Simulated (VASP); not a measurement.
## CdTe2Pb3: single point with PBE

Crystal: CdTe2Pb3.

```
Cd Te Pb
1.0
     6.17968    0.00000    0.00000
     0.00000    6.17968    0.00000
     0.00000    0.00000   11.42863
Cd Te Pb
1 2 3
Direct
  0.00000 0.00000 0.50000
  0.00000 0.00000 0.73420
  0.00000 0.00000 0.26580
  0.00000 0.50000 0.00000
  0.50000 0.00000 0.00000
  0.00000 0.00000 0.00000
```

The cell was generated, and may not be a known phase.

```yaml
Program: VASP 6.6.1
Task: single point
Functional: PBE
Potentials_or_basis: VASP PAW PBE potentials, release 64 (Cd, Te, Pb_d)
Cutoff: 500 eV
k_mesh: 3 × 3 × 2
Occupations: gaussian, width 0.2 eV
Spin: no spin polarisation
```

| Quantity | Value |
| --- | --- |
| Pressure | 0.0 GPa |
| Largest force | 0.049 eV/Å |
| Band gap on the k mesh | zero (bands 33 and 34 overlap by 0.31 eV) |

Forces in eV/Å, atoms in the order of the input:
```
Cd   0.000  0.000  0.000
Te   0.000  0.000  0.049
Te   0.000  0.000 -0.049
Pb   0.000  0.000  0.000
Pb   0.000  0.000  0.000
Pb   0.000  0.000  0.000
```

Levels at points of the mesh, in eV from the Fermi level:
```
           k point  band 30  band 31  band 32  band 33  band 34  band 35  band 36  band 37
(0.00, 0.00, 0.00)    -0.60    -0.60    -0.53    -0.53     0.28     0.93     1.11     1.11
(0.00, 0.00, 0.50)    -0.85    -0.85    -0.51    -0.24    -0.24     0.93     1.11     1.11
```

It took 2.9 min on 1 thread of Intel(R) Xeon(R) Processor (Emerald Rapids) (shared host), peak memory 0.5 GiB.

Caveat: semilocal functionals underestimate gaps, and a narrow one can read as zero; spin-orbit coupling is left out, which moves the levels of the heavy elements.
